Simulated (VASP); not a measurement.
# Sn3F2 (I4/mmm) in VASP: single point with PBE

Aim: the single point of Sn3F2 with PBE.

Program: VASP 6.6.1. These are calculated values, not measurements. Logs are shortened: lines on timing, memory, paths and dates and some standing lists are left out, and cuts for length are marked.

## Step 1: The cell of the first run

It takes space group I4/mmm (No. 139, tetragonal). The conventional cell has a = 3.636 Å, b = 3.636 Å, c = 15.478 Å, α = 90.00°, β = 90.00°, γ = 90.00°. Sn (site symmetry 4mm) has 5 F at 2.21 to 2.84 Å within 2.9 Å. Within 4.4 Å of Sn (site symmetry 4/mmm) lie 12 Sn at 3.36 to 3.64 Å and 2 F at 3.37 Å. Within 2.9 Å of F (site symmetry 4mm) lie 5 Sn at 2.21 to 2.84 Å and 4 F at 2.76 Å.

The cell was generated, and may not be a known phase.

## Step 2: Single point, PBE

INCAR

```
SYSTEM = Sn3F2
PREC = Accurate
ENCUT = 600
EDIFF = 1E-6
ISMEAR = 0
SIGMA = 0.1
LREAL = .False.
LASPH = .True.
NELM = 120
ALGO = Normal
ISIF = 2
LWAVE = .False.
LCHARG = .True.
GGA = PE
LELF = .True.
LVHAR = .True.
NBANDS = 36
GGA_COMPAT = .False.
```

KPOINTS

```
Automatic mesh
0
Gamma
  6 6 6
  0 0 0
```

POSCAR

```
Sn3F2
1.0
   -1.8178707029      1.8178707029      7.7387649852
    1.8178707029     -1.8178707029      7.7387649852
    1.8178707029      1.8178707029     -7.7387649852
Sn F
3 2
Direct
    0.3604727589      0.3604727589      0.0000000000
    0.6395272411      0.6395272411      0.0000000000
    0.0000000000      0.0000000000      0.0000000000
    0.2178535483      0.2178535483      0.0000000000
    0.7821464517      0.7821464517      0.0000000000
```

Potentials or basis: VASP PAW PBE potentials, release 64 (Sn_d, F).

Launch:

```bash
cat potpaw_PBE.64/Sn_d/POTCAR potpaw_PBE.64/F/POTCAR > POTCAR
mpirun -np 1 vasp_std > vasp.out
```

OUTCAR:

```text
SYSTEM = Sn3F2
   PREC = Accurate
   ENCUT = 600
   EDIFF = 1E-6
   ISMEAR = 0
   LREAL = .False.
   LASPH = .True.
   NELM = 120
   ISIF = 2
   GGA = PE

 ion  position               nearest neighbor table
   1  0.360  0.360  0.000-   4 2.21   3 3.36   3 3.36   3 3.36   3 3.36
   2  0.640  0.640  0.000-   5 2.21   3 3.36   3 3.36   3 3.36   3 3.36
   3  0.000  0.000  0.000-   2 3.36   2 3.36   2 3.36   1 3.36   2 3.36   1 3.36   1 3.36   1 3.36

   4  0.218  0.218  0.000-   1 2.21
   5  0.782  0.782  0.000-   2 2.21

  LATTYP: Found a body centered tetragonal cell.
 ALAT       =     3.6357414058
 C/A-ratio  =     4.2570491800

  Lattice vectors:

 A1 = (  -1.8178707029,   1.8178707029,   7.7387649852)
 A2 = (   1.8178707029,  -1.8178707029,   7.7387649852)
 A3 = (   1.8178707029,   1.8178707029,  -7.7387649852)

Analysis of symmetry for initial positions (statically):
=====================================================================
 Subroutine PRICEL returns:
 Original cell was already a primitive cell.

 Routine SETGRP: Setting up the symmetry group for a
 body centered tetragonal supercell.

 Subroutine GETGRP returns: Found 16 space group operations
 (whereof 16 operations were pure point group operations)
 out of a pool of 16 trial point group operations.

The static configuration has the point symmetry D_4h.

Analysis of symmetry for dynamics (positions and initial velocities):
=====================================================================
 Subroutine PRICEL returns:
 Original cell was already a primitive cell.

 Routine SETGRP: Setting up the symmetry group for a
 body centered tetragonal supercell.

 Subroutine GETGRP returns: Found 16 space group operations
 (whereof 16 operations were pure point group operations)
 out of a pool of 16 trial point group operations.

The dynamic configuration has the point symmetry D_4h.

 Subroutine INISYM returns: Found 16 space group operations
 (whereof 16 operations are pure point group operations),
 and found     1 'primitive' translations

----------------------------------------------------------------------------------------

                                     Primitive cell

[... 94 lines left out ...]
   ENCUT  =  600.0 eV  44.10 Ry    6.64 a.u.  16.29 16.29 16.29*2*pi/ulx,y,z
   NELM   =    120;   NELMIN=  2; NELMDL= -5     # of ELM steps
   EDIFF  = 0.1E-05   stopping-criterion for ELM
   LREAL  =      F    real-space projection
   EDIFFG = 0.1E-04   stopping-criterion for IOM
   NSW    =      0    number of steps for IOM
   IBRION =     -1    ionic relax: 0-MD 1-quasi-New 2-CG
   NFREE  =      0    steps in history (QN), initial steepest desc. (CG)
   ISIF   =      2    stress and relaxation
   ISYM   =      2    0-nonsym 1-usesym 2-fastsym
   POTIM  = 0.5000    time-step for ionic-motion
   TEBEG  =    0.0;   TEEND  =   0.0 temperature during run
   PSTRESS=    0.0 pullay stress
   NELECT =      56.0000    total number of electrons
   NUPDOWN=      -1.0000    fix difference up-down
   EMIN   =  10.00;   EMAX   =-10.00  energy-range for DOS
   EFERMI =   0.00;   METHOD = LEGACY
   ISMEAR =     0;   SIGMA  =   0.10  broadening in eV -4-tet -1-fermi 0-gaus
   EFERMI_NEDOS =   21; number of points for ismear=-14 and -15
   IALGO  =     38    algorithm
   IMIX   =      4    mixing-type and parameters
     AMIX     =   0.40;   BMIX     =  1.00
     AMIX_MAG =   1.60;   BMIX_MAG =  1.00
  volume/ion in A,a.u.               =      20.46       138.07
  Fermi-wavevector in a.u.,A,eV,Ry     =   1.339219  2.530757 24.402154  1.793508
  Thomas-Fermi vector in A             =   2.467628
   LORBIT       =      0    0 simple, 1 ext, 2 COOP (PROOUT), +10 PAW based schemes
   GGA     = PE    functional components
   LHFCALC =     F    Hartree Fock is set to
   AEXX    =    0.0000 exact exchange contribution
   IVDW    =     0    specifies the selected vdW correction
   LEPSILON=     F    determine dielectric tensor
   LRPA    =     F    only Hartree local field effects (RPA)
 non-spin polarized calculation
 Gauss-broadening in eV      SIGMA  =   0.10
  energy-cutoff  :      600.00
  volume of cell :      102.30
 maximum number of plane-waves:      3446
 NGX is ok and might be reduce to    70

 number of electron      55.9999995 magnetization

 Free energy of the ion-electron system (eV)
  ---------------------------------------------------
  ext. energy  EPLUGINS =         0.00000000
  ---------------------------------------------------
  free energy    TOTEN  =       -20.54465721 eV

  energy without entropy =      -20.53860568  energy(sigma->0) =      -20.54163145

 E-fermi :   6.6818     XC(G=0): -10.1635

 val. band max:        6.6201453471   @ k =  -0.3333   0.5000   0.3333
 cond. band min:       6.6821969638   @ k =   0.5000   0.5000   0.1667
 fundamental gap:      0.0620516167
 Fermi energy:         6.6818426845

 k-point     1 :       0.0000    0.0000    0.0000
  band No.  band energies     occupation
      1     -17.2714      2.00000
      2     -16.7504      2.00000
      3     -15.2179      2.00000
      4     -15.2168      2.00000
      5     -15.1387      2.00000
      6     -15.1340      2.00000
[... 925 lines left out ...]
     35      12.9786      0.00000
     36      13.3621      0.00000

 [... further k-points ...]

------------------------ aborting loop because EDIFF is reached ----------------------------------------

  FORCE on cell =-STRESS in cart. coord.  units (eV):
  Direction    XX          YY          ZZ          XY          YZ          ZX
  --------------------------------------------------------------------------------------
  -------------------------------------------------------------------------------------
  Total        0.0553127      0.0553127      0.1012509      0.0000000      0.0000000      0.0000000
  in kB        0.8663184      0.8663184      1.5858131      0.0000000      0.0000000      0.0000000
  external PRESSURE =       1.1061499 kB  Pullay stress =       0.0000000 kB

 VOLUME and BASIS-vectors are now :
 -----------------------------------------------------------------------------
  energy-cutoff  :      600.00
  volume of cell :      102.30
      direct lattice vectors                 reciprocal lattice vectors
    -1.817870703  1.817870703  7.738764985     0.000000000  0.275047064  0.064609793
     1.817870703 -1.817870703  7.738764985     0.275047064  0.000000000  0.064609793
     1.817870703  1.817870703 -7.738764985     0.275047064  0.275047064  0.000000000

 POSITION                                       TOTAL-FORCE (eV/Angst)
 -----------------------------------------------------------------------------------
      0.00000      0.00000      5.57923         0.000000      0.000000      0.082094
      0.00000      0.00000      9.89830        -0.000000     -0.000000     -0.082094
      0.00000      0.00000      0.00000        -0.000000     -0.000000     -0.000000
      0.00000      0.00000      3.37183         0.000000      0.000000     -0.107371
      0.00000      0.00000     12.10570        -0.000000     -0.000000      0.107371
 -----------------------------------------------------------------------------------
    total drift:                                0.000000      0.000000     -0.000000

  FREE ENERGIE OF THE ION-ELECTRON SYSTEM (eV)
  ---------------------------------------------------
  free  energy   TOTEN  =       -20.5446572088 eV

  energy  without entropy=      -20.5386056826  energy(sigma->0) =      -20.54163145
```

Wall time 14 min (1 thread of Intel Xeon (Emerald Rapids), shared host); peak memory 0.67 GiB.

Results:

```yaml
Free_energy: -20.5447 eV
Pressure: 0.1 GPa
Largest_force: 0.107 eV/Å
Band_gap_on_the_k_mesh: zero (bands 28 and 29 overlap by 2.83 eV)
```

Forces in eV/Å, atoms in the order of the input:
```
Sn   0.000  0.000  0.082
Sn   0.000  0.000 -0.082
Sn   0.000  0.000  0.000
F    0.000  0.000 -0.107
F    0.000  0.000  0.107
```

Caveat: spin-orbit coupling is left out, which moves the levels of the heavy elements.

The gap in the log of VASP goes by the Fermi energy; the results here count the filled bands.